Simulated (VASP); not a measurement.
# GaN (Fm-3m) in VASP: single point with LDA

Aim: the single point of GaN with LDA.

Everything below comes from runs of VASP 6.6.1. Logs are shortened: lines on timing, memory, paths and dates and some standing lists are left out, and cuts for length are marked.

### Step 1. The cell of the first run

It takes space group Fm-3m (No. 225, cubic). The conventional cell has a = 4.270 Å, b = 4.270 Å, c = 4.270 Å, α = 90.00°, β = 90.00°, γ = 90.00°. Within 2.8 Å of Ga (site symmetry m-3m) lie 6 N at 2.14 Å. N (site symmetry m-3m) has 6 Ga at 2.14 Å within 2.8 Å.

### Step 2. Single point, LDA

Input file INCAR:

```
PREC = Accurate
ENCUT = 600
EDIFF = 1E-6
ISMEAR = 0
SIGMA = 0.01
LREAL = F
LASPH = T
NELM = 120
ALGO = Normal
ISIF = 2
LWAVE = F
LCHARG = F
NBANDS = 16
GGA_COMPAT = F
```

Input file KPOINTS:

```
Automatic mesh
0
Gamma
  5 5 5
```

Input file POSCAR:

```
GaN
1.0
    3.0196780000      0.0000000000      0.0000000000
    1.5098390000      2.6151178592      0.0000000000
    1.5098390000      0.8717059531      2.4655567625
Ga N
1 1
Direct
    0.0000000000      0.0000000000      0.0000000000
    0.5000000000      0.5000000000      0.5000000000
```

Potentials or basis: VASP PAW LDA potentials, release 64 (Ga_d, N).

On the command line:

```console
cat potpaw_LDA.64/Ga_d/POTCAR potpaw_LDA.64/N/POTCAR > POTCAR
mpirun -np 1 vasp_std > vasp.out
```

OUTCAR:

```text
PREC = Accurate
   ENCUT = 600
   EDIFF = 1E-6
   ISMEAR = 0
   LREAL = F
   LASPH = T
   NELM = 120
   ISIF = 2

 ion  position               nearest neighbor table
   1  0.000  0.000  0.000-   2 2.14   2 2.14   2 2.14   2 2.14   2 2.14   2 2.14
   2  0.500  0.500  0.500-   1 2.14   1 2.14   1 2.14   1 2.14   1 2.14   1 2.14

  LATTYP: Found a face centered cubic cell.
 ALAT       =     4.2704695815

  Lattice vectors:

 A1 = (   3.0196780000,   0.0000000000,   0.0000000000)
 A2 = (   1.5098390000,   2.6151178592,   0.0000000000)
 A3 = (   1.5098390000,   0.8717059531,   2.4655567625)

Analysis of symmetry for initial positions (statically):
=====================================================================
 Subroutine PRICEL returns:
 Original cell was already a primitive cell.

 Routine SETGRP: Setting up the symmetry group for a
 face centered cubic supercell.

 Subroutine GETGRP returns: Found 48 space group operations
 (whereof 48 operations were pure point group operations)
 out of a pool of 48 trial point group operations.

The static configuration has the point symmetry O_h .

Analysis of symmetry for dynamics (positions and initial velocities):
=====================================================================
 Subroutine PRICEL returns:
 Original cell was already a primitive cell.

 Routine SETGRP: Setting up the symmetry group for a
 face centered cubic supercell.

 Subroutine GETGRP returns: Found 48 space group operations
 (whereof 48 operations were pure point group operations)
 out of a pool of 48 trial point group operations.

The dynamic configuration has the point symmetry O_h .

 Subroutine INISYM returns: Found 48 space group operations
 (whereof 48 operations are pure point group operations),
 and found     1 'primitive' translations

----------------------------------------------------------------------------------------

                                     Primitive cell

  volume of cell :      19.4700

  direct lattice vectors                    reciprocal lattice vectors
     3.019678000  0.000000000  0.000000000     0.331161137 -0.191195972 -0.135195968
     1.509839000  2.615117859  0.000000000     0.000000000  0.382391943 -0.135195968
     1.509839000  0.871705953  2.465556762     0.000000000  0.000000000  0.405587904

  length of vectors
     3.019678000  3.019678000  3.019678000     0.405587904  0.405587904  0.405587904

  position of ions in fractional coordinates (direct lattice)
     0.000000000  0.000000000  0.000000000
     0.500000000  0.500000000  0.500000000

  ion indices of the primitive-cell ions
   primitive index   ion index
                 1           1
                 2           2

----------------------------------------------------------------------------------------

 KPOINTS: Automatic mesh

Automatic generation of k-mesh.
 Grid dimensions read from file:
 generate k-points for:    5    5    5

 Generating k-lattice:

  Cartesian coordinates                     Fractional coordinates (reciprocal lattice)
     0.066232227 -0.038239194 -0.027039194     0.200000000  0.000000000  0.000000000
     0.000000000  0.076478389 -0.027039194     0.000000000  0.200000000  0.000000000
     0.000000000  0.000000000  0.081117581     0.000000000  0.000000000  0.200000000

  Length of vectors
     0.081117581  0.081117581  0.081117581

  Shift w.r.t. Gamma in fractional coordinates (k-lattice)
     0.000000000  0.000000000  0.000000000

 Subroutine IBZKPT returns following result:
 ===========================================

 Found     10 irreducible k-points:

 Following reciprocal coordinates:
            Coordinates               Weight
  0.000000  0.000000  0.000000      1.000000
  0.200000  0.000000  0.000000      8.000000
  0.400000  0.000000  0.000000      8.000000
  0.200000  0.200000  0.000000      6.000000
  0.400000  0.200000  0.000000     24.000000
 -0.400000  0.200000 -0.000000     24.000000
 -0.200000  0.200000 -0.000000     12.000000
  0.400000  0.400000  0.000000      6.000000
 -0.400000  0.400000 -0.000000     12.000000
 -0.400000  0.400000  0.200000     24.000000
   k-points           NKPTS =     10   k-points in BZ     NKDIM =     10   number of bands    NBANDS=     16
   number of dos      NEDOS =    301   number of ions     NIONS =      2
   total plane-waves  NPLWV =  13824
   dimension x,y,z NGX =    24 NGY =   24 NGZ =   24
   dimension x,y,z NGXF=    48 NGYF=   48 NGZF=   48
   ions per type =               1   1
   NGX,Y,Z   is equivalent  to a cutoff of  13.21, 13.21, 13.21 a.u.
   NGXF,Y,Z  is equivalent  to a cutoff of  26.43, 26.43, 26.43 a.u.
 SYSTEM =  unknown system
   PREC   = accura    normal or accurate (medium, high low for compatibility)
   ISTART =      0    job   : 0-new  1-cont  2-samecut
   ICHARG =      2    charge: 1-file 2-atom 10-const
   ISPIN  =      1    spin polarized calculation?
   LNONCOLLINEAR =      F non collinear calculations
   LSORBIT =      F    spin-orbit coupling
   LASPH  =      T    aspherical Exc in radial PAW
   ENCUT  =  600.0 eV  44.10 Ry    6.64 a.u.   6.03  6.03  6.03*2*pi/ulx,y,z
   NELM   =    120;   NELMIN=  2; NELMDL= -5     # of ELM steps
   EDIFF  = 0.1E-05   stopping-criterion for ELM
   LREAL  =      F    real-space projection
   EDIFFG = 0.1E-04   stopping-criterion for IOM
   NSW    =      0    number of steps for IOM
   IBRION =     -1    ionic relax: 0-MD 1-quasi-New 2-CG
   NFREE  =      0    steps in history (QN), initial steepest desc. (CG)
   ISIF   =      2    stress and relaxation
   ISYM   =      2    0-nonsym 1-usesym 2-fastsym
   POTIM  = 0.5000    time-step for ionic-motion
   TEBEG  =    0.0;   TEEND  =   0.0 temperature during run
   PSTRESS=    0.0 pullay stress
   NELECT =      18.0000    total number of electrons
   NUPDOWN=      -1.0000    fix difference up-down
   EMIN   =  10.00;   EMAX   =-10.00  energy-range for DOS
   EFERMI =   0.00;   METHOD = LEGACY
   ISMEAR =     0;   SIGMA  =   0.01  broadening in eV -4-tet -1-fermi 0-gaus
   EFERMI_NEDOS =   21; number of points for ismear=-14 and -15
   IALGO  =     38    algorithm
   IMIX   =      4    mixing-type and parameters
     AMIX     =   0.40;   BMIX     =  1.00
     AMIX_MAG =   1.60;   BMIX_MAG =  1.00
  volume/ion in A,a.u.               =       9.74        65.70
  Fermi-wavevector in a.u.,A,eV,Ry     =   1.594814  3.013761 34.605488  2.543432
  Thomas-Fermi vector in A             =   2.692830
   LORBIT       =      0    0 simple, 1 ext, 2 COOP (PROOUT), +10 PAW based schemes
   GGA     = CA    functional components
   LHFCALC =     F    Hartree Fock is set to
   AEXX    =    0.0000 exact exchange contribution
   IVDW    =     0    specifies the selected vdW correction
   LEPSILON=     F    determine dielectric tensor
   LRPA    =     F    only Hartree local field effects (RPA)
 non-spin polarized calculation
 Gauss-broadening in eV      SIGMA  =   0.01
  energy-cutoff  :      600.00
  volume of cell :       19.47
 maximum number of plane-waves:       660
   NGX = 13   NGY = 13   NGZ = 13

 number of electron      18.0000005 magnetization

 Free energy of the ion-electron system (eV)
  ---------------------------------------------------
  ext. energy  EPLUGINS =         0.00000000
  ---------------------------------------------------
  free energy    TOTEN  =       -12.99510904 eV

  energy without entropy =      -12.99510904  energy(sigma->0) =      -12.99510904

 E-fermi :   7.3597     XC(G=0): -13.3003

 val. band max:        7.3005372662   @ k =  -0.2000   0.2000  -0.0000
 cond. band min:       8.2447754060   @ k =   0.4000   0.4000   0.0000
 fundamental gap:      0.9442381398
 Fermi energy:         7.3596929614

 k-point     1 :       0.0000    0.0000    0.0000
  band No.  band energies     occupation
      1      -9.5807      2.00000
      2      -6.8344      2.00000
      3      -6.8344      2.00000
      4      -6.8344      2.00000
      5      -6.7440      2.00000
      6      -6.7440      2.00000
[... 8 lines left out ...]
     15      22.3777      0.00000
     16      22.3777      0.00000

 k-point     2 :       0.2000    0.0000    0.0000
  band No.  band energies     occupation
      1      -8.8328      2.00000
      2      -6.8560      2.00000
      3      -6.8436      2.00000
      4      -6.8436      2.00000
      5      -6.7414      2.00000
      6      -6.7414      2.00000
[... 8 lines left out ...]
     15      23.9599      0.00000
     16      23.9599      0.00000

 k-point     3 :       0.4000    0.0000    0.0000
  band No.  band energies     occupation
      1      -7.1732      2.00000
      2      -6.9513      2.00000
      3      -6.9513      2.00000
      4      -6.7653      2.00000
      5      -6.6410      2.00000
      6      -6.6410      2.00000
[... 8 lines left out ...]
     15      28.0250      0.00000
     16      28.0250      0.00000

 k-point     4 :       0.2000    0.2000    0.0000
  band No.  band energies     occupation
      1      -8.7039      2.00000
      2      -6.8918      2.00000
      3      -6.7617      2.00000
      4      -6.7574      2.00000
      5      -6.7574      2.00000
      6      -6.7085      2.00000
[... 8 lines left out ...]
     15      28.0770      0.00000
     16      28.0770      0.00000

 k-point     5 :       0.4000    0.2000    0.0000
  band No.  band energies     occupation
      1      -7.9372      2.00000
      2      -6.9187      2.00000
      3      -6.8076      2.00000
      4      -6.7589      2.00000
      5      -6.6228      2.00000
      6      -5.9724      2.00000
[... 8 lines left out ...]
     15      28.7507      0.00000
     16      30.1952      0.00000

 k-point     6 :      -0.4000    0.2000   -0.0000
  band No.  band energies     occupation
      1      -7.6050      2.00000
      2      -6.9207      2.00000
      3      -6.8942      2.00000
      4      -6.7688      2.00000
      5      -6.6353      2.00000
      6      -5.2321      2.00000
[... 8 lines left out ...]
     15      27.6022      0.00000
     16      27.9518      0.00000

 k-point     7 :      -0.2000    0.2000   -0.0000
  band No.  band energies     occupation
      1      -7.9357      2.00000
      2      -6.8887      2.00000
      3      -6.8885      2.00000
      4      -6.8644      2.00000
      5      -6.7352      2.00000
      6      -6.4050      2.00000
[... 8 lines left out ...]
     15      25.4642      0.00000
     16      27.7124      0.00000

 k-point     8 :       0.4000    0.4000    0.0000
  band No.  band energies     occupation
      1      -8.2551      2.00000
      2      -6.9855      2.00000
      3      -6.6510      2.00000
      4      -6.6035      2.00000
      5      -6.6035      2.00000
      6      -4.6330      2.00000
[... 8 lines left out ...]
     15      32.7501      0.00000
     16      34.4775      0.00000

 k-point     9 :      -0.4000    0.4000   -0.0000
  band No.  band energies     occupation
      1      -8.1073      2.00000
      2      -6.9502      2.00000
      3      -6.7258      2.00000
      4      -6.6569      2.00000
      5      -6.5947      2.00000
      6      -3.8235      2.00000
[... 8 lines left out ...]
     15      31.0813      0.00000
     16      32.8406      0.00000

 k-point    10 :      -0.4000    0.4000    0.2000
  band No.  band energies     occupation
      1      -7.9400      2.00000
      2      -6.8797      2.00000
      3      -6.8334      2.00000
      4      -6.7405      2.00000
      5      -6.6040      2.00000
      6      -4.4502      2.00000
[... 8 lines left out ...]
     15      27.2053      0.00000
     16      33.8374      0.00000

------------------------ aborting loop because EDIFF is reached ----------------------------------------

  FORCE on cell =-STRESS in cart. coord.  units (eV):
  Direction    XX          YY          ZZ          XY          YZ          ZX
  --------------------------------------------------------------------------------------
  -------------------------------------------------------------------------------------
  Total       -1.5961371     -1.5961371     -1.5961371     -0.0000000     -0.0000000      0.0000000
  in kB     -131.3450950   -131.3450950   -131.3450950     -0.0000000     -0.0000000      0.0000000
  external PRESSURE =    -131.3450950 kB  Pullay stress =       0.0000000 kB

 VOLUME and BASIS-vectors are now :
 -----------------------------------------------------------------------------
  energy-cutoff  :      600.00
  volume of cell :       19.47
      direct lattice vectors                 reciprocal lattice vectors
     3.019678000  0.000000000  0.000000000     0.331161137 -0.191195972 -0.135195968
     1.509839000  2.615117859  0.000000000     0.000000000  0.382391943 -0.135195968
     1.509839000  0.871705953  2.465556762     0.000000000  0.000000000  0.405587904

 POSITION                                       TOTAL-FORCE (eV/Angst)
 -----------------------------------------------------------------------------------
      0.00000      0.00000      0.00000         0.000000      0.000000      0.000000
      3.01968      1.74341      1.23278        -0.000000     -0.000000      0.000000
 -----------------------------------------------------------------------------------
    total drift:                               -0.000000      0.000000      0.000000

  FREE ENERGIE OF THE ION-ELECTRON SYSTEM (eV)
  ---------------------------------------------------
  free  energy   TOTEN  =       -12.9951090445 eV

  energy  without entropy=      -12.9951090445  energy(sigma->0) =      -12.99510904
```

Wall time 2.4 s (1 thread of Intel Xeon 6975P-C, shared host); peak memory 0.13 GiB.

What came out:

| Item | Value |
| --- | --- |
| Free energy | -12.9951 eV |
| Pressure | -13.1 GPa |
| Band gap on the k mesh | 0.94 eV, indirect (least direct gap 2.43 eV) |

Levels at points of the mesh, in eV from the valence-band top:
| k point | band 7 | band 8 | band 9 | band 10 | band 11 | band 12 |
| --- | --- | --- | --- | --- | --- | --- |
| (0.00, 0.00, 0.00) | -0.47 | -0.47 | -0.47 | 1.96 | 14.47 | 14.47 |

Caveat: the k points lie up to 0.51 Å⁻¹ apart.
